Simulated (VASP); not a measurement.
WS2, a slab with vacuum:

```
W S
1.0
     3.18321    0.00000    0.00000
    -1.59160    2.75674    0.00000
     0.00000    0.00000   23.66876
W S
2 4
Direct
  0.33333 0.66667 0.63732
  0.66667 0.33333 0.36268
  0.33333 0.66667 0.29682
  0.66667 0.33333 0.57144
  0.33333 0.66667 0.42856
  0.66667 0.33333 0.70318
```

Base run:

* Program: VASP 6.6.1
* Functional: PBEsol
* Potentials or basis: VASP PAW PBE potentials, release 64 (W_sv, S)
* Cutoff: 500 eV
* k mesh: 8 × 8 × 1
* Occupations: fermi-dirac, width 0.1 eV
* Spin: no spin polarisation

Its results: band gap on the k mesh 1.71 eV (least direct gap 2.22 eV); largest force 0.093 eV/Å.

**Question.** The run is repeated on the same cell with these changes: k mesh from 8 × 8 × 1 to 4 × 4 × 1. What comes out?

**Answer.** Band gap on the k mesh 1.87 eV (least direct gap 2.58 eV); largest force 0.152 eV/Å.

Caveats: some runs use coarse meshes; there is no dipole correction, which matters where the two faces differ; the PAW data sets were made with another functional, which shifts forces and pressure a little; spin-orbit coupling is left out, which moves the levels of the heavy elements.

A k mesh can miss the band edges.

Time and hardware: of two timed runs behind this (PBEsol single point; inputs of 6 atoms), the shorter took 48 s of wall time and the longer 1.7 min, on one MPI rank of Intel Xeon 8481C. Launch command: `mpirun -np 1 vasp_std > vasp.out`. The hosts were shared with other jobs, which can slow a run.
